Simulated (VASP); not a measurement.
# GaAsSe3 (P4/mmm) in VASP: single point with PBE

Aim: the single point of GaAsSe3 with PBE.

Program: VASP 6.6.1. These are calculated values, not measurements. Logs are shortened: lines on timing, memory, paths and dates and some standing lists are left out, and cuts for length are marked.

### Step 1. The cell of the first run

The structure is tetragonal, space group P4/mmm (No. 123). The conventional cell has a = 4.821 Å, b = 4.821 Å, c = 5.289 Å, α = 90.00°, β = 90.00°, γ = 90.00°. Ga (site symmetry 4/mmm) has 6 Se at 2.41 to 2.64 Å within 3.2 Å. As (site symmetry 4/mmm) has 12 Se at 3.41 to 3.58 Å and 8 Ga at 4.31 Å within 4.5 Å. Within 3.5 Å of Se (site symmetry 4/mmm) lie 2 Ga at 2.64 Å and 4 As at 3.41 Å. Within 3.2 Å of Se (site symmetry mmm) lie 2 Ga at 2.41 Å.

### Step 2. Single point, PBE

File INCAR:

```
ALGO = Normal
EDIFF = 1E-6
ENCUT = 500
GGA = PE
GGA_COMPAT = F
ISIF = 2
ISMEAR = 0
LASPH = T
LCHARG = F
LREAL = F
LWAVE = F
NBANDS = 26
NELM = 120
PREC = Accurate
SIGMA = 0.15
```

File KPOINTS:

```
k-points
0
Gamma
  3 3 3
```

File POSCAR:

```
GaAsSe3
1.0
    4.8212186463      0.0000000000      0.0000000000
    0.0000000000      4.8212186463      0.0000000000
    0.0000000000      0.0000000000      5.2893367829
Ga As Se
1 1 3
Direct
    0.0000000000      0.0000000000      0.0000000000
    0.5000000000      0.5000000000      0.5000000000
    0.0000000000      0.0000000000      0.5000000000
    0.5000000000      0.0000000000      0.0000000000
    0.0000000000      0.5000000000      0.0000000000
```

Potentials or basis: VASP PAW PBE potentials, release 64 (Ga_d, As, Se).

On the command line:

```sh
cat potpaw_PBE.64/Ga_d/POTCAR potpaw_PBE.64/As/POTCAR potpaw_PBE.64/Se/POTCAR > POTCAR
mpirun -np 1 vasp_std > vasp.out
```

OUTCAR:

```text
EDIFF = 1E-6
   ENCUT = 500
   GGA = PE
   ISIF = 2
   ISMEAR = 0
   LASPH = T
   LREAL = F
   NELM = 120
   PREC = Accurate

 ion  position               nearest neighbor table
   1  0.000  0.000  0.000-   4 2.41   5 2.41   5 2.41   4 2.41   3 2.64   3 2.64
   2  0.500  0.500  0.500-
   3  0.000  0.000  0.500-   1 2.64   1 2.64
   4  0.500  0.000  0.000-   1 2.41   1 2.41
   5  0.000  0.500  0.000-   1 2.41   1 2.41

  LATTYP: Found a simple tetragonal cell.
 ALAT       =     4.8212186463
 C/A-ratio  =     1.0970953966

  Lattice vectors:

 A1 = (   4.8212186463,   0.0000000000,   0.0000000000)
 A2 = (   0.0000000000,   4.8212186463,   0.0000000000)
 A3 = (   0.0000000000,   0.0000000000,   5.2893367829)

Analysis of symmetry for initial positions (statically):
=====================================================================
 Subroutine PRICEL returns:
 Original cell was already a primitive cell.

 Routine SETGRP: Setting up the symmetry group for a
 simple tetragonal supercell.

 Subroutine GETGRP returns: Found 16 space group operations
 (whereof 16 operations were pure point group operations)
 out of a pool of 16 trial point group operations.

The static configuration has the point symmetry D_4h.

Analysis of symmetry for dynamics (positions and initial velocities):
=====================================================================
 Subroutine PRICEL returns:
 Original cell was already a primitive cell.

 Routine SETGRP: Setting up the symmetry group for a
 simple tetragonal supercell.

 Subroutine GETGRP returns: Found 16 space group operations
 (whereof 16 operations were pure point group operations)
 out of a pool of 16 trial point group operations.

The dynamic configuration has the point symmetry D_4h.

 Subroutine INISYM returns: Found 16 space group operations
 (whereof 16 operations are pure point group operations),
 and found     1 'primitive' translations

----------------------------------------------------------------------------------------

                                     Primitive cell

  volume of cell :     122.9461

  direct lattice vectors                    reciprocal lattice vectors
     4.821218646  0.000000000  0.000000000     0.207416438  0.000000000  0.000000000
     0.000000000  4.821218646  0.000000000     0.000000000  0.207416438  0.000000000
     0.000000000  0.000000000  5.289336783     0.000000000  0.000000000  0.189059620

  length of vectors
     4.821218646  4.821218646  5.289336783     0.207416438  0.207416438  0.189059620

  position of ions in fractional coordinates (direct lattice)
     0.000000000  0.000000000  0.000000000
     0.500000000  0.500000000  0.500000000
     0.000000000  0.000000000  0.500000000
     0.500000000  0.000000000  0.000000000
     0.000000000  0.500000000  0.000000000

  ion indices of the primitive-cell ions
   primitive index   ion index
                 1           1
                 2           2
                 3           3
                 4           4
                 5           5

----------------------------------------------------------------------------------------

 KPOINTS: k-points

Automatic generation of k-mesh.
 Grid dimensions read from file:
 generate k-points for:    3    3    3

 Generating k-lattice:

  Cartesian coordinates                     Fractional coordinates (reciprocal lattice)
     0.069138813  0.000000000  0.000000000     0.333333333  0.000000000  0.000000000
     0.000000000  0.069138813  0.000000000     0.000000000  0.333333333  0.000000000
     0.000000000  0.000000000  0.063019873     0.000000000  0.000000000  0.333333333

  Length of vectors
     0.069138813  0.069138813  0.063019873

  Shift w.r.t. Gamma in fractional coordinates (k-lattice)
     0.000000000  0.000000000  0.000000000

 Subroutine IBZKPT returns following result:
 ===========================================

 Found      6 irreducible k-points:

 Following reciprocal coordinates:
            Coordinates               Weight
  0.000000  0.000000  0.000000      1.000000
  0.333333  0.000000  0.000000      4.000000
  0.333333  0.333333  0.000000      4.000000
  0.000000  0.000000  0.333333      2.000000
  0.333333  0.000000  0.333333      8.000000
  0.333333  0.333333  0.333333      8.000000
   k-points           NKPTS =      6   k-points in BZ     NKDIM =      6   number of bands    NBANDS=     26
   number of dos      NEDOS =    301   number of ions     NIONS =      5
   total plane-waves  NPLWV =  51840
   dimension x,y,z NGX =    36 NGY =   36 NGZ =   40
   dimension x,y,z NGXF=    72 NGYF=   72 NGZF=   80
   ions per type =               1   1   3
   NGX,Y,Z   is equivalent  to a cutoff of  12.41, 12.41, 12.57 a.u.
   NGXF,Y,Z  is equivalent  to a cutoff of  24.83, 24.83, 25.14 a.u.
 SYSTEM =  unknown system
   PREC   = accura    normal or accurate (medium, high low for compatibility)
   ISTART =      0    job   : 0-new  1-cont  2-samecut
   ICHARG =      2    charge: 1-file 2-atom 10-const
   ISPIN  =      1    spin polarized calculation?
   LNONCOLLINEAR =      F non collinear calculations
   LSORBIT =      F    spin-orbit coupling
   LASPH  =      T    aspherical Exc in radial PAW
   ENCUT  =  500.0 eV  36.75 Ry    6.06 a.u.   8.79  8.79  9.64*2*pi/ulx,y,z
   NELM   =    120;   NELMIN=  2; NELMDL= -5     # of ELM steps
   EDIFF  = 0.1E-05   stopping-criterion for ELM
   LREAL  =      F    real-space projection
   EDIFFG = 0.1E-04   stopping-criterion for IOM
   NSW    =      0    number of steps for IOM
   IBRION =     -1    ionic relax: 0-MD 1-quasi-New 2-CG
   NFREE  =      0    steps in history (QN), initial steepest desc. (CG)
   ISIF   =      2    stress and relaxation
   ISYM   =      2    0-nonsym 1-usesym 2-fastsym
   POTIM  = 0.5000    time-step for ionic-motion
   TEBEG  =    0.0;   TEEND  =   0.0 temperature during run
   PSTRESS=    0.0 pullay stress
   NELECT =      36.0000    total number of electrons
   NUPDOWN=      -1.0000    fix difference up-down
   EMIN   =  10.00;   EMAX   =-10.00  energy-range for DOS
   EFERMI =   0.00;   METHOD = LEGACY
   ISMEAR =     0;   SIGMA  =   0.15  broadening in eV -4-tet -1-fermi 0-gaus
   EFERMI_NEDOS =   21; number of points for ismear=-14 and -15
   IALGO  =     38    algorithm
   IMIX   =      4    mixing-type and parameters
     AMIX     =   0.40;   BMIX     =  1.00
     AMIX_MAG =   1.60;   BMIX_MAG =  1.00
  volume/ion in A,a.u.               =      24.59       165.94
  Fermi-wavevector in a.u.,A,eV,Ry     =   1.087103  2.054327 16.079270  1.181793
  Thomas-Fermi vector in A             =   2.223255
   LORBIT       =      0    0 simple, 1 ext, 2 COOP (PROOUT), +10 PAW based schemes
   GGA     = PE    functional components
   LHFCALC =     F    Hartree Fock is set to
   AEXX    =    0.0000 exact exchange contribution
   IVDW    =     0    specifies the selected vdW correction
   LEPSILON=     F    determine dielectric tensor
   LRPA    =     F    only Hartree local field effects (RPA)
 non-spin polarized calculation
 Gauss-broadening in eV      SIGMA  =   0.15
  energy-cutoff  :      500.00
  volume of cell :      122.95
 maximum number of plane-waves:      3135
 NGX is ok and might be reduce to    36
   NGX = 17   NGY = 17   NGZ = 19

 number of electron      35.9999992 magnetization

 Free energy of the ion-electron system (eV)
  ---------------------------------------------------
  ext. energy  EPLUGINS =         0.00000000
  ---------------------------------------------------
  free energy    TOTEN  =       -15.19592185 eV

  energy without entropy =      -15.11769079  energy(sigma->0) =      -15.15680632

 E-fermi :   3.1511     XC(G=0):  -9.5226

 val. band max:        3.1284561515   @ k =   0.3333   0.0000   0.0000
 cond. band min:       3.2426494213   @ k =   0.3333   0.3333   0.0000
 fundamental gap:      0.1141932698
 Fermi energy:         3.1510678483

 k-point     1 :       0.0000    0.0000    0.0000
  band No.  band energies     occupation
      1     -12.2505      2.00000
      2     -12.1459      2.00000
      3     -11.8858      2.00000
      4     -11.8712      2.00000
      5     -11.8712      2.00000
      6     -11.0713      2.00000
      7      -8.5766      2.00000
      8      -8.2395      2.00000
      9      -6.6797      2.00000
     10      -2.0894      2.00000
     11      -2.0894      2.00000
     12      -1.9006      2.00000
     13       0.8834      2.00000
     14       1.4250      2.00000
     15       1.4250      2.00000
     16       1.9748      2.00000
     17       2.3838      2.00000
     18       2.4175      2.00000
     19       2.4175      2.00000
     20       4.6720      0.00000
     21       4.7546      0.00000
     22       4.7546      0.00000
     23       8.2946      0.00000
     24       8.6023      0.00000
     25       8.6023      0.00000
     26       8.6067      0.00000

 k-point     2 :       0.3333    0.0000    0.0000
  band No.  band energies     occupation
      1     -12.2196      2.00000
      2     -12.0629      2.00000
      3     -11.8902      2.00000
      4     -11.8755      2.00000
      5     -11.8711      2.00000
      6     -10.6404      2.00000
      7      -9.1971      2.00000
      8      -8.4646      2.00000
      9      -6.8331      2.00000
     10      -2.2326      2.00000
     11      -1.7231      2.00000
     12      -1.4549      2.00000
     13       0.9353      2.00000
     14       1.0194      2.00000
     15       1.1740      2.00000
     16       1.7171      2.00000
     17       2.0685      2.00000
     18       2.5461      2.00000
     19       3.1285      1.16882
     20       3.8789      0.00000
     21       4.1241      0.00000
     22       4.5508      0.00000
     23       9.1976      0.00000
     24       9.8616      0.00000
     25      10.3022      0.00000
     26      10.8219      0.00000

 k-point     3 :       0.3333    0.3333    0.0000
  band No.  band energies     occupation
      1     -12.1166      2.00000
      2     -12.0476      2.00000
      3     -11.8952      2.00000
      4     -11.8754      2.00000
      5     -11.8753      2.00000
      6     -10.2667      2.00000
      7      -9.2951      2.00000
      8      -8.8814      2.00000
      9      -6.9254      2.00000
     10      -3.9642      2.00000
     11      -1.0321      2.00000
     12      -0.0010      2.00000
     13       0.0938      2.00000
     14       1.0418      2.00000
     15       1.3614      2.00000
     16       1.5957      2.00000
     17       1.6109      2.00000
     18       3.2426      0.38790
     19       3.3478      0.06365
     20       3.3796      0.03122
     21       4.7899      0.00000
     22       5.5163      0.00000
     23       9.7183      0.00000
     24      10.2559      0.00000
     25      10.4707      0.00000
     26      10.8702      0.00000

 k-point     4 :       0.0000    0.0000    0.3333
  band No.  band energies     occupation
      1     -12.2500      2.00000
      2     -12.1366      2.00000
      3     -11.8857      2.00000
      4     -11.8725      2.00000
      5     -11.8725      2.00000
      6     -10.7378      2.00000
      7      -9.2037      2.00000
      8      -8.2297      2.00000
      9      -6.7088      2.00000
     10      -1.8822      2.00000
     11      -1.8822      2.00000
     12      -1.3320      2.00000
     13       0.5226      2.00000
     14       0.9086      2.00000
     15       0.9086      2.00000
     16       2.0716      2.00000
     17       2.5423      2.00000
     18       2.5423      2.00000
     19       3.0361      1.72157
     20       4.1372      0.00000
     21       4.3460      0.00000
     22       4.3460      0.00000
     23       9.0730      0.00000
     24       9.4137      0.00000
     25       9.7201      0.00000
     26       9.8512      0.00000

 k-point     5 :       0.3333    0.0000    0.3333
  band No.  band energies     occupation
      1     -12.2187      2.00000
      2     -12.0417      2.00000
      3     -11.8902      2.00000
      4     -11.8771      2.00000
      5     -11.8724      2.00000
      6     -10.3392      2.00000
      7      -9.2068      2.00000
      8      -8.9079      2.00000
      9      -6.9218      2.00000
     10      -3.0785      2.00000
     11      -1.5390      2.00000
     12       0.0292      2.00000
     13       0.4292      2.00000
     14       1.1518      2.00000
     15       1.3243      2.00000
     16       1.6612      2.00000
     17       1.8958      2.00000
     18       2.9016      1.98132
     19       3.1043      1.34083
     20       3.2786      0.22911
     21       4.2608      0.00000
     22       5.3327      0.00000
     23       8.5705      0.00000
     24      10.0346      0.00000
     25      10.3728      0.00000
     26      10.9539      0.00000

 k-point     6 :       0.3333    0.3333    0.3333
  band No.  band energies     occupation
      1     -12.1163      2.00000
      2     -12.0189      2.00000
      3     -11.8951      2.00000
      4     -11.8769      2.00000
      5     -11.8768      2.00000
      6     -10.0273      2.00000
      7      -9.2719      2.00000
      8      -9.1079      2.00000
      9      -6.9328      2.00000
     10      -4.8052      2.00000
     11      -0.6581      2.00000
     12      -0.5785      2.00000
     13      -0.0494      2.00000
     14       1.1407      2.00000
     15       1.2969      2.00000
     16       2.8497      1.99550
     17       2.9904      1.87024
     18       3.3428      0.07069
     19       3.4419      0.00611
     20       4.1095      0.00000
     21       4.7005      0.00000
     22       5.3897      0.00000
     23       7.9288      0.00000
     24       9.3600      0.00000
     25      10.0436      0.00000
     26      10.5499      0.00000

------------------------ aborting loop because EDIFF is reached ----------------------------------------

  FORCE on cell =-STRESS in cart. coord.  units (eV):
  Direction    XX          YY          ZZ          XY          YZ          ZX
  --------------------------------------------------------------------------------------
  -------------------------------------------------------------------------------------
  Total       -0.4866582     -0.4866582      0.4250773      0.0000000      0.0000000      0.0000000
  in kB       -6.3419059     -6.3419059      5.5394115      0.0000000      0.0000000      0.0000000
  external PRESSURE =      -2.3814667 kB  Pullay stress =       0.0000000 kB

 VOLUME and BASIS-vectors are now :
 -----------------------------------------------------------------------------
  energy-cutoff  :      500.00
  volume of cell :      122.95
      direct lattice vectors                 reciprocal lattice vectors
     4.821218646  0.000000000  0.000000000     0.207416438  0.000000000  0.000000000
     0.000000000  4.821218646  0.000000000     0.000000000  0.207416438  0.000000000
     0.000000000  0.000000000  5.289336783     0.000000000  0.000000000  0.189059620

 POSITION                                       TOTAL-FORCE (eV/Angst)
 -----------------------------------------------------------------------------------
      0.00000      0.00000      0.00000         0.000000      0.000000      0.000000
      2.41061      2.41061      2.64467         0.000000      0.000000      0.000000
      0.00000      0.00000      2.64467         0.000000      0.000000      0.000000
      2.41061      0.00000      0.00000         0.000000      0.000000      0.000000
      0.00000      2.41061      0.00000         0.000000      0.000000      0.000000
 -----------------------------------------------------------------------------------
    total drift:                                0.000000      0.000000     -0.000000

  FREE ENERGIE OF THE ION-ELECTRON SYSTEM (eV)
  ---------------------------------------------------
  free  energy   TOTEN  =       -15.1959218453 eV

  energy  without entropy=      -15.1176907913  energy(sigma->0) =      -15.15680632
```

Wall time 47 s (1 thread of Intel Xeon 8259CL, shared host); peak memory 0.22 GiB.

Results:

```yaml
Free_energy: -15.1959 eV
Pressure: -0.2 GPa
Band_gap_on_the_k_mesh: zero (band 18 reaches 3.34 eV, above the bottom of band 19 at 2.42 eV)
```

Levels at points of the mesh, in eV from the Fermi level:
```
           k point  band 15  band 16  band 17  band 18  band 19  band 20  band 21  band 22  band 23  band 24
(0.00, 0.00, 0.00)    -1.73    -1.18    -0.77    -0.73    -0.73     1.52     1.60     1.60     5.14     5.45
```

Caveat: the k points lie up to 0.43 Å⁻¹ apart.
